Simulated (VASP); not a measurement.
# Al2O3 (R-3c) in VASP: single point with PBE

Aim: the single point of Al2O3 with PBE.

Program: VASP 6.6.1. These are calculated values, not measurements. Logs are shortened: lines on timing, memory, paths and dates and some standing lists are left out, and cuts for length are marked.

### 1 The cell of the first run

The structure is trigonal, space group R-3c (No. 167). The conventional cell has a = 4.808 Å, b = 4.808 Å, c = 13.123 Å, α = 90.00°, β = 90.00°, γ = 120.00°. Within 2.5 Å of Al (site symmetry 3) lie 6 O at 1.87 to 1.99 Å. Within 2.9 Å of O (site symmetry 2) lie 4 Al at 1.87 to 1.99 Å and 12 O at 2.55 to 2.90 Å.

### 2 Single point, PBE

Input file INCAR:

```
ALGO = Normal ; EDIFF = 1E-6
ENCUT = 600 ; GGA = PE
GGA_COMPAT = F ; ISIF = 2
ISMEAR = 0 ; LASPH = T
LCHARG = F ; LREAL = F
LWAVE = F ; NBANDS = 35
NELM = 120 ; PREC = Accurate
SIGMA = 0.01
```

Input file KPOINTS:

```
k-points
0
Gamma
  7 7 7
```

Input file POSCAR:

```
Al2O3
1.0
    2.4039417620      1.3879164234      4.3742070943
   -2.4039417620      1.3879164234      4.3742070943
    0.0000000000     -2.7758328468      4.3742070943
Al O
4 6
Direct
    0.6478877067      0.6478877067      0.6478877067
    0.8521122933      0.8521122933      0.8521122933
    0.1478877067      0.1478877067      0.1478877067
    0.3521122933      0.3521122933      0.3521122933
    0.4438508612      0.0561491388      0.7500000000
    0.9438508612      0.2500000000      0.5561491388
    0.0561491388      0.7500000000      0.4438508612
    0.7500000000      0.4438508612      0.0561491388
    0.2500000000      0.5561491388      0.9438508612
    0.5561491388      0.9438508612      0.2500000000
```

Potentials or basis: VASP PAW PBE potentials, release 64 (Al, O).

Run with:

```console
$ cat potpaw_PBE.64/Al/POTCAR potpaw_PBE.64/O/POTCAR > POTCAR
$ mpirun -np 1 vasp_std > vasp.out
```

OUTCAR:

```text
EDIFF = 1E-6
   ENCUT = 600
   GGA = PE
   ISIF = 2
   ISMEAR = 0
   LASPH = T
   LREAL = F
   NELM = 120
   PREC = Accurate

 ion  position               nearest neighbor table
   1  0.648  0.648  0.648-   9 1.87  10 1.87   6 1.87   7 1.99   8 1.99   5 1.99   2 2.68   4 2.82
                             4 2.82   4 2.82   2 3.25   2 3.25   2 3.25
   2  0.852  0.852  0.852-   6 1.87  10 1.87   9 1.87   7 1.99   8 1.99   5 1.99   1 2.68   3 2.82
                             3 2.82   3 2.82   1 3.25   1 3.25   1 3.25
   3  0.148  0.148  0.148-   7 1.87   5 1.87   8 1.87   6 1.99   9 1.99  10 1.99   4 2.68   2 2.82
                             2 2.82   2 2.82   4 3.25   4 3.25   4 3.25
   4  0.352  0.352  0.352-   8 1.87   5 1.87   7 1.87   6 1.99   9 1.99  10 1.99   3 2.68   1 2.82
                             1 2.82   1 2.82   3 3.25   3 3.25   3 3.25
   5  0.444  0.056  0.750-   3 1.87   4 1.87   1 1.99   2 1.99
   6  0.944  0.250  0.556-   2 1.87   1 1.87   3 1.99   4 1.99
   7  0.056  0.750  0.444-   3 1.87   4 1.87   1 1.99   2 1.99
   8  0.750  0.444  0.056-   4 1.87   3 1.87   1 1.99   2 1.99
   9  0.250  0.556  0.944-   1 1.87   2 1.87   3 1.99   4 1.99
  10  0.556  0.944  0.250-   1 1.87   2 1.87   3 1.99   4 1.99

  LATTYP: Found a trigonal (rhomboedric) cell.
 ALAT       =     5.1806308204
 COS(alpha) =     0.5693617616

  Lattice vectors:

 A1 = (   2.4039417620,   1.3879164234,   4.3742070943)
 A2 = (  -2.4039417620,   1.3879164234,   4.3742070943)
 A3 = (   0.0000000000,  -2.7758328468,   4.3742070943)

Analysis of symmetry for initial positions (statically):
=====================================================================
 Subroutine PRICEL returns:
 Original cell was already a primitive cell.

 Routine SETGRP: Setting up the symmetry group for a
 trigonal (rhombohedral) supercell.

 Subroutine GETGRP returns: Found 12 space group operations
 (whereof  6 operations were pure point group operations)
 out of a pool of 12 trial point group operations.

The static configuration has the point symmetry S_6 .
 The point group associated with its full space group is D_3d.

Analysis of symmetry for dynamics (positions and initial velocities):
=====================================================================
 Subroutine PRICEL returns:
 Original cell was already a primitive cell.

 Routine SETGRP: Setting up the symmetry group for a
 trigonal (rhombohedral) supercell.

 Subroutine GETGRP returns: Found 12 space group operations
 (whereof  6 operations were pure point group operations)
 out of a pool of 12 trial point group operations.

The dynamic configuration has the point symmetry S_6 .
 The point group associated with its full space group is D_3d.

 Subroutine INISYM returns: Found 12 space group operations
 (whereof  6 operations are pure point group operations),
 and found     1 'primitive' translations

----------------------------------------------------------------------------------------

                                     Primitive cell

  volume of cell :      87.5665

  direct lattice vectors                    reciprocal lattice vectors
     2.403941762  1.387916423  4.374207094     0.207991728  0.120084080  0.076204287
    -2.403941762  1.387916423  4.374207094    -0.207991728  0.120084080  0.076204287
     0.000000000 -2.775832847  4.374207094     0.000000000 -0.240168160  0.076204287

  length of vectors
     5.180630820  5.180630820  5.180630820     0.251967931  0.251967931  0.251967931

  position of ions in fractional coordinates (direct lattice)
     0.647887707  0.647887707  0.647887707
     0.852112293  0.852112293  0.852112293
     0.147887707  0.147887707  0.147887707
     0.352112293  0.352112293  0.352112293
     0.443850861  0.056149139  0.750000000
     0.943850861  0.250000000  0.556149139
     0.056149139  0.750000000  0.443850861
     0.750000000  0.443850861  0.056149139
     0.250000000  0.556149139  0.943850861
     0.556149139  0.943850861  0.250000000

  ion indices of the primitive-cell ions
   primitive index   ion index
                 1           1
                 2           2
                 3           3
                 4           4
                 5           5
                 6           6
                 7           7
                 8           8
                 9           9
                10          10

----------------------------------------------------------------------------------------

 KPOINTS: k-points

Automatic generation of k-mesh.
 Grid dimensions read from file:
 generate k-points for:    7    7    7

 Generating k-lattice:

  Cartesian coordinates                     Fractional coordinates (reciprocal lattice)
     0.029713104  0.017154869  0.010886327     0.142857143  0.000000000  0.000000000
    -0.029713104  0.017154869  0.010886327     0.000000000  0.142857143  0.000000000
     0.000000000 -0.034309737  0.010886327     0.000000000  0.000000000  0.142857143

  Length of vectors
     0.035995419  0.035995419  0.035995419

  Shift w.r.t. Gamma in fractional coordinates (k-lattice)
     0.000000000  0.000000000  0.000000000

 Subroutine IBZKPT returns following result:
 ===========================================

 Found     44 irreducible k-points:

 Following reciprocal coordinates:
            Coordinates               Weight
  0.000000  0.000000  0.000000      1.000000
  0.142857 -0.000000 -0.000000      6.000000
  0.285714 -0.000000  0.000000      6.000000
  0.428571  0.000000  0.000000      6.000000
  0.142857  0.142857 -0.000000      6.000000
  0.285714  0.142857  0.000000     12.000000
[... 16 lines left out ...]
  0.285714  0.285714  0.142857      6.000000
  0.428571  0.285714  0.142857     12.000000
 [... further k-points ...]
   k-points           NKPTS =     44   k-points in BZ     NKDIM =     44   number of bands    NBANDS=     35
   number of dos      NEDOS =    301   number of ions     NIONS =     10
   total plane-waves  NPLWV =  74088
   dimension x,y,z NGX =    42 NGY =   42 NGZ =   42
   dimension x,y,z NGXF=    84 NGYF=   84 NGZF=   84
   ions per type =               4   6
   NGX,Y,Z   is equivalent  to a cutoff of  13.48, 13.48, 13.48 a.u.
   NGXF,Y,Z  is equivalent  to a cutoff of  26.96, 26.96, 26.96 a.u.
 SYSTEM =  unknown system
   PREC   = accura    normal or accurate (medium, high low for compatibility)
   ISTART =      0    job   : 0-new  1-cont  2-samecut
   ICHARG =      2    charge: 1-file 2-atom 10-const
   ISPIN  =      1    spin polarized calculation?
   LNONCOLLINEAR =      F non collinear calculations
   LSORBIT =      F    spin-orbit coupling
   LASPH  =      T    aspherical Exc in radial PAW
   ENCUT  =  600.0 eV  44.10 Ry    6.64 a.u.  10.35 10.35 10.35*2*pi/ulx,y,z
   NELM   =    120;   NELMIN=  2; NELMDL= -5     # of ELM steps
   EDIFF  = 0.1E-05   stopping-criterion for ELM
   LREAL  =      F    real-space projection
   EDIFFG = 0.1E-04   stopping-criterion for IOM
   NSW    =      0    number of steps for IOM
   IBRION =     -1    ionic relax: 0-MD 1-quasi-New 2-CG
   NFREE  =      0    steps in history (QN), initial steepest desc. (CG)
   ISIF   =      2    stress and relaxation
   ISYM   =      2    0-nonsym 1-usesym 2-fastsym
   POTIM  = 0.5000    time-step for ionic-motion
   TEBEG  =    0.0;   TEEND  =   0.0 temperature during run
   PSTRESS=    0.0 pullay stress
   NELECT =      48.0000    total number of electrons
   NUPDOWN=      -1.0000    fix difference up-down
   EMIN   =  10.00;   EMAX   =-10.00  energy-range for DOS
   EFERMI =   0.00;   METHOD = LEGACY
   ISMEAR =     0;   SIGMA  =   0.01  broadening in eV -4-tet -1-fermi 0-gaus
   EFERMI_NEDOS =   21; number of points for ismear=-14 and -15
   IALGO  =     38    algorithm
   IMIX   =      4    mixing-type and parameters
     AMIX     =   0.40;   BMIX     =  1.00
     AMIX_MAG =   1.60;   BMIX_MAG =  1.00
  volume/ion in A,a.u.               =       8.76        59.09
  Fermi-wavevector in a.u.,A,eV,Ry     =   1.339808  2.531870 24.423627  1.795086
  Thomas-Fermi vector in A             =   2.468171
   LORBIT       =      0    0 simple, 1 ext, 2 COOP (PROOUT), +10 PAW based schemes
   GGA     = PE    functional components
   LHFCALC =     F    Hartree Fock is set to
   AEXX    =    0.0000 exact exchange contribution
   IVDW    =     0    specifies the selected vdW correction
   LEPSILON=     F    determine dielectric tensor
   LRPA    =     F    only Hartree local field effects (RPA)
 non-spin polarized calculation
 Gauss-broadening in eV      SIGMA  =   0.01
  energy-cutoff  :      600.00
  volume of cell :       87.57
 maximum number of plane-waves:      2952
 NGX is ok and might be reduce to    42

 number of electron      47.9999999 magnetization

 Free energy of the ion-electron system (eV)
  ---------------------------------------------------
  ext. energy  EPLUGINS =         0.00000000
  ---------------------------------------------------
  free energy    TOTEN  =       -74.83237295 eV

  energy without entropy =      -74.83237295  energy(sigma->0) =      -74.83237295

 E-fermi :   5.8406     XC(G=0): -11.5397

 val. band max:        5.7999697665   @ k =   0.0000   0.0000   0.0000
 cond. band min:      11.6555536044   @ k =   0.0000   0.0000   0.0000
 fundamental gap:      5.8555838379
 Fermi energy:         5.8406274731

 k-point     1 :       0.0000    0.0000    0.0000
  band No.  band energies     occupation
      1     -13.2143      2.00000
      2     -10.9931      2.00000
      3     -10.7292      2.00000
      4     -10.7292      2.00000
      5     -10.4226      2.00000
      6     -10.4226      2.00000
[... 27 lines left out ...]
     34      18.9533      0.00000
     35      20.1812      0.00000

 k-point     2 :       0.1429   -0.0000   -0.0000
  band No.  band energies     occupation
      1     -13.1128      2.00000
      2     -11.0349      2.00000
      3     -10.7949      2.00000
      4     -10.7491      2.00000
      5     -10.4716      2.00000
      6     -10.4293      2.00000
[... 27 lines left out ...]
     34      18.5884      0.00000
     35      20.0397      0.00000

 k-point     3 :       0.2857   -0.0000    0.0000
  band No.  band energies     occupation
      1     -12.8202      2.00000
      2     -11.3412      2.00000
      3     -10.7823      2.00000
      4     -10.7774      2.00000
      5     -10.5844      2.00000
      6     -10.4698      2.00000
[... 27 lines left out ...]
     34      18.9263      0.00000
     35      19.4830      0.00000

 k-point     4 :       0.4286    0.0000    0.0000
  band No.  band energies     occupation
      1     -12.3742      2.00000
      2     -11.8445      2.00000
      3     -10.7669      2.00000
      4     -10.6980      2.00000
      5     -10.6780      2.00000
      6     -10.5596      2.00000
[... 27 lines left out ...]
     34      18.6803      0.00000
     35      18.8312      0.00000

 k-point     5 :       0.1429    0.1429   -0.0000
  band No.  band energies     occupation
      1     -13.0849      2.00000
      2     -11.0522      2.00000
      3     -10.8123      2.00000
      4     -10.7452      2.00000
      5     -10.5130      2.00000
      6     -10.4119      2.00000
[... 638 lines left out ...]
 k-point    22 :      -0.1429    0.1429    0.1429
  band No.  band energies     occupation
      1     -12.8486      2.00000
      2     -11.1951      2.00000
      3     -10.8944      2.00000
      4     -10.7426      2.00000
      5     -10.6287      2.00000
      6     -10.4662      2.00000
[... 27 lines left out ...]
     34      18.6773      0.00000
     35      19.5969      0.00000

 k-point    23 :       0.2857    0.2857    0.1429
  band No.  band energies     occupation
      1     -12.8924      2.00000
      2     -11.3362      2.00000
      3     -10.8392      2.00000
      4     -10.6671      2.00000
      5     -10.6277      2.00000
      6     -10.3948      2.00000
[... 27 lines left out ...]
     34      18.9264      0.00000
     35      19.6543      0.00000

 k-point    24 :       0.4286    0.2857    0.1429
  band No.  band energies     occupation
      1     -12.6295      2.00000
      2     -11.4341      2.00000
      3     -11.0202      2.00000
      4     -10.8097      2.00000
      5     -10.6332      2.00000
      6     -10.3724      2.00000
[... 27 lines left out ...]
     34      19.1283      0.00000
     35      19.4168      0.00000

 [... further k-points ...]

------------------------ aborting loop because EDIFF is reached ----------------------------------------

  FORCE on cell =-STRESS in cart. coord.  units (eV):
  Direction    XX          YY          ZZ          XY          YZ          ZX
  --------------------------------------------------------------------------------------
  -------------------------------------------------------------------------------------
  Total       -0.1956258     -0.1956258     -0.2229444      0.0000000     -0.0000000      0.0000000
  in kB       -3.5793068     -3.5793068     -4.0791459      0.0000000     -0.0000000      0.0000000
  external PRESSURE =      -3.7459198 kB  Pullay stress =       0.0000000 kB

 VOLUME and BASIS-vectors are now :
 -----------------------------------------------------------------------------
  energy-cutoff  :      600.00
  volume of cell :       87.57
      direct lattice vectors                 reciprocal lattice vectors
     2.403941762  1.387916423  4.374207094     0.207991728  0.120084080  0.076204287
    -2.403941762  1.387916423  4.374207094    -0.207991728  0.120084080  0.076204287
     0.000000000 -2.775832847  4.374207094     0.000000000 -0.240168160  0.076204287

 POSITION                                       TOTAL-FORCE (eV/Angst)
 -----------------------------------------------------------------------------------
      0.00000      0.00000      8.50199         0.000000      0.000000     -0.009865
      0.00000      0.00000     11.18195         0.000000      0.000000      0.009865
      0.00000      0.00000      1.94067         0.000000      0.000000     -0.009865
      0.00000      0.00000      4.62064         0.000000      0.000000      0.009865
      0.93201     -1.38792      5.46776        -0.002224     -0.000000     -0.000000
      1.66798      0.11319      7.65486        -0.001112     -0.001926     -0.000000
     -1.66798     -0.11319      5.46776         0.001112      0.001926     -0.000000
      0.73596      1.50110      5.46776         0.001112     -0.001926     -0.000000
     -0.73596     -1.50110      7.65486        -0.001112      0.001926     -0.000000
     -0.93201      1.38792      7.65486         0.002224     -0.000000     -0.000000
 -----------------------------------------------------------------------------------
    total drift:                               -0.000000      0.000000     -0.000000

  FREE ENERGIE OF THE ION-ELECTRON SYSTEM (eV)
  ---------------------------------------------------
  free  energy   TOTEN  =       -74.8323729481 eV

  energy  without entropy=      -74.8323729481  energy(sigma->0) =      -74.83237295
```

Run time: 4.8 min. Hardware: 1 thread of Intel Xeon 8481C, shared host; peak memory 0.31 GiB.

What came out:

```
Free energy            : -74.8324 eV
Pressure               : -0.4 GPa
Largest force          : 0.010 eV/Å
Band gap on the k mesh : 5.86 eV
```

Forces in eV/Å, atoms in the order of the input:
```
Al   0.000  0.000 -0.010
Al   0.000  0.000  0.010
Al   0.000  0.000 -0.010
Al   0.000  0.000  0.010
O   -0.002  0.000  0.000
O   -0.001 -0.002  0.000
O    0.001  0.002  0.000
O    0.001 -0.002  0.000
O   -0.001  0.002  0.000
O    0.002  0.000  0.000
```

Levels at points of the mesh, in eV from the valence-band top:
| k point | band 22 | band 23 | band 24 | band 25 | band 26 | band 27 |
| --- | --- | --- | --- | --- | --- | --- |
| (0.00, 0.00, 0.00) | -0.03 | -0.03 | 0.00 | 5.86 | 8.91 | 10.37 |

A k mesh can miss the band edges.
